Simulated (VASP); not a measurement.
# Sn (Fm-3m) in VASP: single point with PBE

Aim: the single point of Sn with PBE.

Program: VASP 6.6.1. These are calculated values, not measurements. Logs are shortened: lines on timing, memory, paths and dates and some standing lists are left out, and cuts for length are marked.

## Step 1: The cell of the first run

It takes space group Fm-3m (No. 225, cubic). Conventional cell: a = 5.031 Å, b = 5.031 Å, c = 5.031 Å, α = 90.00°, β = 90.00°, γ = 90.00°. Within 4.7 Å of Sn (site symmetry m-3m) lie 12 Sn at 3.56 Å.

This isn't the form of Sn at room conditions, which is tetragonal (white tin).

## Step 2: Single point, PBE

Input file POSCAR:

```
Sn
1.0
    0.0000000000      2.5154960000      2.5154960000
    2.5154960000      0.0000000000      2.5154960000
    2.5154960000      2.5154960000      0.0000000000
Sn
1
Direct
    0.0000000000      0.0000000000      0.0000000000
```

Input file INCAR.step1:

```
SYSTEM = Sn
PREC = Accurate ; ENCUT = 400
EDIFF = 1E-6 ; ISMEAR = -1
SIGMA = 0.0486 ; LREAL = .FALSE.
LASPH = .TRUE. ; NELM = 120
ALGO = Normal ; ISIF = 2
LWAVE = .FALSE. ; LCHARG = .TRUE.
GGA = PE ; NBANDS = 13
GGA_COMPAT = .FALSE. ; NEDOS = 2001
LORBIT = 11
```

Input file KPOINTS.step1:

```
regular mesh
0
G
  12 12 12
  0 0 0
```

Input file INCAR.step2:

```
SYSTEM = Sn
PREC = Accurate ; ENCUT = 400
EDIFF = 1E-6 ; ISMEAR = -5
SIGMA = 0.0486 ; LREAL = .FALSE.
LASPH = .TRUE. ; NELM = 120
ALGO = Normal ; ISIF = 2
LWAVE = .FALSE. ; LCHARG = .FALSE.
GGA = PE ; LORBIT = 11
NEDOS = 2001 ; ICHARG = 11
GGA_COMPAT = .FALSE.
```

Input file KPOINTS.step2:

```
regular mesh
0
G
  18 18 18
  0 0 0
```

Potentials or basis: VASP PAW PBE potentials, release 64 (Sn_d).

On the command line:

```
$ cat potpaw_PBE.64/Sn_d/POTCAR > POTCAR
$ cp INCAR.step1 INCAR
$ cp KPOINTS.step1 KPOINTS
$ mpirun -np 1 vasp_std > vasp.out
$ cp INCAR.step2 INCAR
$ cp KPOINTS.step2 KPOINTS
$ mpirun -np 1 vasp_std > vasp.out
```

OUTCAR:

```text
SYSTEM = Sn
   PREC = Accurate
   ENCUT = 400
   EDIFF = 1E-6
   ISMEAR = -5
   LREAL = .FALSE.
   LASPH = .TRUE.
   NELM = 120
   ISIF = 2
   GGA = PE
   LORBIT = 11
   ICHARG = 11

 ion  position               nearest neighbor table
   1  0.000  0.000  0.000-

  LATTYP: Found a face centered cubic cell.
 ALAT       =     5.0309920000

  Lattice vectors:

 A1 = (   0.0000000000,   2.5154960000,   2.5154960000)
 A2 = (   2.5154960000,   0.0000000000,   2.5154960000)
 A3 = (   2.5154960000,   2.5154960000,   0.0000000000)

Analysis of symmetry for initial positions (statically):
=====================================================================
 Subroutine PRICEL returns:
 Original cell was already a primitive cell.

 Routine SETGRP: Setting up the symmetry group for a
 face centered cubic supercell.

 Subroutine GETGRP returns: Found 48 space group operations
 (whereof 48 operations were pure point group operations)
 out of a pool of 48 trial point group operations.

The static configuration has the point symmetry O_h .

Analysis of symmetry for dynamics (positions and initial velocities):
=====================================================================
 Subroutine PRICEL returns:
 Original cell was already a primitive cell.

 Routine SETGRP: Setting up the symmetry group for a
 face centered cubic supercell.

 Subroutine GETGRP returns: Found 48 space group operations
 (whereof 48 operations were pure point group operations)
 out of a pool of 48 trial point group operations.

The dynamic configuration has the point symmetry O_h .

 Subroutine INISYM returns: Found 48 space group operations
 (whereof 48 operations are pure point group operations),
 and found     1 'primitive' translations

----------------------------------------------------------------------------------------

                                     Primitive cell

  volume of cell :      31.8347

  direct lattice vectors                    reciprocal lattice vectors
     0.000000000  2.515496000  2.515496000    -0.198767957  0.198767957  0.198767957
     2.515496000  0.000000000  2.515496000     0.198767957 -0.198767957  0.198767957
     2.515496000  2.515496000  0.000000000     0.198767957  0.198767957 -0.198767957

  length of vectors
     3.557448559  3.557448559  3.557448559     0.344276200  0.344276200  0.344276200

  position of ions in fractional coordinates (direct lattice)
     0.000000000  0.000000000  0.000000000

  ion indices of the primitive-cell ions
   primitive index   ion index
                 1           1

----------------------------------------------------------------------------------------

 KPOINTS: regular mesh

Automatic generation of k-mesh.
 Grid dimensions read from file:
 generate k-points for:   18   18   18

 Generating k-lattice:

  Cartesian coordinates                     Fractional coordinates (reciprocal lattice)
    -0.011042664  0.011042664  0.011042664     0.055555556  0.000000000  0.000000000
     0.011042664 -0.011042664  0.011042664     0.000000000  0.055555556  0.000000000
     0.011042664  0.011042664 -0.011042664     0.000000000  0.000000000  0.055555556

  Length of vectors
     0.019126456  0.019126456  0.019126456

  Shift w.r.t. Gamma in fractional coordinates (k-lattice)
     0.000000000  0.000000000  0.000000000

 TETIRR: Found    806 inequivalent tetrahedra from    34992

 Subroutine IBZKPT returns following result:
 ===========================================

 Found    195 irreducible k-points:

 Following reciprocal coordinates:
            Coordinates               Weight
  0.000000  0.000000  0.000000      1.000000
  0.055556  0.000000  0.000000      8.000000
  0.111111  0.000000  0.000000      8.000000
  0.166667  0.000000  0.000000      8.000000
  0.222222  0.000000  0.000000      8.000000
  0.277778  0.000000  0.000000      8.000000
[... 16 lines left out ...]
 -0.277778  0.055556  0.000000     24.000000
 -0.222222  0.055556  0.000000     24.000000
 [... further k-points ...]
   k-points           NKPTS =    195   k-points in BZ     NKDIM =    195   number of bands    NBANDS=     11
   number of dos      NEDOS =   2001   number of ions     NIONS =      1
   total plane-waves  NPLWV =  13824
   dimension x,y,z NGX =    24 NGY =   24 NGZ =   24
   dimension x,y,z NGXF=    48 NGYF=   48 NGZF=   48
   ions per type =               1
   NGX,Y,Z   is equivalent  to a cutoff of  11.22, 11.22, 11.22 a.u.
   NGXF,Y,Z  is equivalent  to a cutoff of  22.43, 22.43, 22.43 a.u.
 SYSTEM =  Sn
   PREC   = accura    normal or accurate (medium, high low for compatibility)
   ISTART =      0    job   : 0-new  1-cont  2-samecut
   ICHARG =     11    charge: 1-file 2-atom 10-const
   ISPIN  =      1    spin polarized calculation?
   LNONCOLLINEAR =      F non collinear calculations
   LSORBIT =      F    spin-orbit coupling
   LASPH  =      T    aspherical Exc in radial PAW
   ENCUT  =  400.0 eV  29.40 Ry    5.42 a.u.   5.80  5.80  5.80*2*pi/ulx,y,z
   NELM   =    120;   NELMIN=  2; NELMDL=  0     # of ELM steps
   EDIFF  = 0.1E-05   stopping-criterion for ELM
   LREAL  =      F    real-space projection
   EDIFFG = 0.1E-04   stopping-criterion for IOM
   NSW    =      0    number of steps for IOM
   IBRION =     -1    ionic relax: 0-MD 1-quasi-New 2-CG
   NFREE  =      0    steps in history (QN), initial steepest desc. (CG)
   ISIF   =      2    stress and relaxation
   ISYM   =      2    0-nonsym 1-usesym 2-fastsym
   POTIM  = 0.5000    time-step for ionic-motion
   TEBEG  =    0.0;   TEEND  =   0.0 temperature during run
   PSTRESS=    0.0 pullay stress
   NELECT =      14.0000    total number of electrons
   NUPDOWN=      -1.0000    fix difference up-down
   EMIN   =  10.00;   EMAX   =-10.00  energy-range for DOS
   EFERMI =   0.00;   METHOD = LEGACY
   ISMEAR =    -5;   SIGMA  =   0.05  broadening in eV -4-tet -1-fermi 0-gaus
   EFERMI_NEDOS =   21; number of points for ismear=-14 and -15
   IALGO  =     38    algorithm
   IMIX   =      4    mixing-type and parameters
     AMIX     =   0.40;   BMIX     =  1.00
     AMIX_MAG =   1.60;   BMIX_MAG =  1.00
  volume/ion in A,a.u.               =      31.83       214.83
  Fermi-wavevector in a.u.,A,eV,Ry     =   1.244946  2.352607 21.087544  1.549891
  Thomas-Fermi vector in A             =   2.379190
   LORBIT       =     11    0 simple, 1 ext, 2 COOP (PROOUT), +10 PAW based schemes
   GGA     = PE    functional components
   LHFCALC =     F    Hartree Fock is set to
   AEXX    =    0.0000 exact exchange contribution
   IVDW    =     0    specifies the selected vdW correction
   LEPSILON=     F    determine dielectric tensor
   LRPA    =     F    only Hartree local field effects (RPA)
 non-spin polarized calculation
 Fermi weights with tetrahedron method with Bloechl corrections
  energy-cutoff  :      400.00
  volume of cell :       31.83
 maximum number of plane-waves:       589

 number of electron      13.9999998 magnetization

 Free energy of the ion-electron system (eV)
  ---------------------------------------------------
  ext. energy  EPLUGINS =         0.00000000
  ---------------------------------------------------
  free energy    TOTEN  =        -3.72549733 eV

  energy without entropy =       -3.72549733  energy(sigma->0) =       -3.72549733

 E-fermi :   6.3926     XC(G=0):  -9.6438

 val. band max:        6.3638335502   @ k =   0.3889   0.2222   0.0556
 cond. band min:       6.4213584224   @ k =   0.2778   0.0000   0.0000
 fundamental gap:      0.0575248723
 Fermi energy:         6.3926024312

 k-point     1 :       0.0000    0.0000    0.0000
  band No.  band energies     occupation
      1     -15.1612      2.00000
      2     -15.1612      2.00000
      3     -15.1612      2.00000
      4     -15.1161      2.00000
      5     -15.1161      2.00000
      6      -3.7157      2.00000
      7      12.8230      0.00000
      8      12.8230      0.00000
      9      12.8230      0.00000
     10      16.7558      0.00000
     11      17.2801      0.00000

 k-point     2 :       0.0556    0.0000    0.0000
  band No.  band energies     occupation
      1     -15.1610      2.00000
      2     -15.1597      2.00000
      3     -15.1597      2.00000
      4     -15.1162      2.00000
      5     -15.1162      2.00000
      6      -3.6605      2.00000
      7      12.2351      0.00000
      8      12.7455      0.00000
      9      12.7455      0.00000
     10      16.1889      0.00000
     11      17.4195      0.00000

 k-point     3 :       0.1111    0.0000    0.0000
  band No.  band energies     occupation
      1     -15.1604      2.00000
      2     -15.1556      2.00000
      3     -15.1556      2.00000
      4     -15.1159      2.00000
      5     -15.1159      2.00000
      6      -3.4949      2.00000
      7      10.9235      0.00000
      8      12.5438      0.00000
      9      12.5438      0.00000
     10      15.7589      0.00000
     11      17.7740      0.00000

 k-point     4 :       0.1667    0.0000    0.0000
  band No.  band energies     occupation
      1     -15.1594      2.00000
      2     -15.1512      2.00000
      3     -15.1512      2.00000
      4     -15.1134      2.00000
      5     -15.1134      2.00000
      6      -3.2197      2.00000
      7       9.4050      0.00000
      8      12.2798      0.00000
      9      12.2798      0.00000
     10      15.4677      0.00000
     11      18.0644      0.00000

 k-point     5 :       0.2222    0.0000    0.0000
  band No.  band energies     occupation
      1     -15.1583      2.00000
      2     -15.1491      2.00000
      3     -15.1491      2.00000
      4     -15.1072      2.00000
      5     -15.1072      2.00000
      6      -2.8368      2.00000
      7       7.8796      0.00000
      8      12.0064      0.00000
      9      12.0064      0.00000
     10      15.2679      0.00000
     11      17.8114      0.00000
[... 211 lines left out ...]
 k-point    21 :      -0.3889    0.0556    0.0000
  band No.  band energies     occupation
      1     -15.1550      2.00000
      2     -15.1545      2.00000
      3     -15.1530      2.00000
      4     -15.0785      2.00000
      5     -15.0736      2.00000
      6      -0.8715      2.00000
      7       3.5665      2.00000
      8      10.6752      0.00000
      9      11.4453      0.00000
     10      15.4793      0.00000
     11      15.6508      0.00000

 k-point    22 :      -0.3333    0.0556    0.0000
  band No.  band energies     occupation
      1     -15.1557      2.00000
      2     -15.1521      2.00000
      3     -15.1510      2.00000
      4     -15.0884      2.00000
      5     -15.0801      2.00000
      6      -1.5166      2.00000
      7       4.6957      2.00000
      8      10.7164      0.00000
      9      11.7031      0.00000
     10      15.4634      0.00000
     11      16.0349      0.00000

 k-point    23 :      -0.2778    0.0556    0.0000
  band No.  band energies     occupation
      1     -15.1569      2.00000
      2     -15.1494      2.00000
      3     -15.1486      2.00000
      4     -15.0999      2.00000
      5     -15.0890      2.00000
      6      -2.1194      2.00000
      7       5.9976      1.69739
      8      10.8381      0.00000
      9      11.9957      0.00000
     10      15.4789      0.00000
     11      16.5592      0.00000

 k-point    24 :      -0.2222    0.0556    0.0000
  band No.  band energies     occupation
      1     -15.1584      2.00000
      2     -15.1476      2.00000
      3     -15.1473      2.00000
      4     -15.1104      2.00000
      5     -15.0987      2.00000
      6      -2.6373      2.00000
      7       7.4170     -0.08490
      8      11.0392      0.00000
      9      12.2991      0.00000
     10      15.5502      0.00000
     11      17.1880      0.00000

 [... further k-points ...]

------------------------ aborting loop because EDIFF is reached ----------------------------------------

  FORCE on cell =-STRESS in cart. coord.  units (eV):
  Direction    XX          YY          ZZ          XY          YZ          ZX
  --------------------------------------------------------------------------------------
  -------------------------------------------------------------------------------------
  Total       -0.8392185     -0.8392185     -0.8392185     -0.0000000     -0.0000000      0.0000000
  in kB      -42.2361910    -42.2361910    -42.2361910     -0.0000000     -0.0000000      0.0000000
  external PRESSURE =     -42.2361910 kB  Pullay stress =       0.0000000 kB

 VOLUME and BASIS-vectors are now :
 -----------------------------------------------------------------------------
  energy-cutoff  :      400.00
  volume of cell :       31.83
      direct lattice vectors                 reciprocal lattice vectors
     0.000000000  2.515496000  2.515496000    -0.198767957  0.198767957  0.198767957
     2.515496000  0.000000000  2.515496000     0.198767957 -0.198767957  0.198767957
     2.515496000  2.515496000  0.000000000     0.198767957  0.198767957 -0.198767957

 POSITION                                       TOTAL-FORCE (eV/Angst)
 -----------------------------------------------------------------------------------
      0.00000      0.00000      0.00000         0.000000      0.000000      0.000000
 -----------------------------------------------------------------------------------
    total drift:                               -0.000000      0.000000     -0.000000

  FREE ENERGIE OF THE ION-ELECTRON SYSTEM (eV)
  ---------------------------------------------------
  free  energy   TOTEN  =        -3.7254973288 eV

  energy  without entropy=       -3.7254973288  energy(sigma->0) =       -3.72549733

 total charge

# of ion       s       p       d       tot
------------------------------------------
    1        1.317   0.793   9.952  12.062
```

Wall time 18 s (1 thread of Intel Xeon Platinum 8375C at 2.90GHz (Ice Lake), shared host); peak memory 0.16 GiB.

Results:

```yaml
Valence_electrons_inside_the_program's_atomic_spheres: Sn 12.06
```

Caveat: spin-orbit coupling is left out, which moves the levels of the heavy elements.
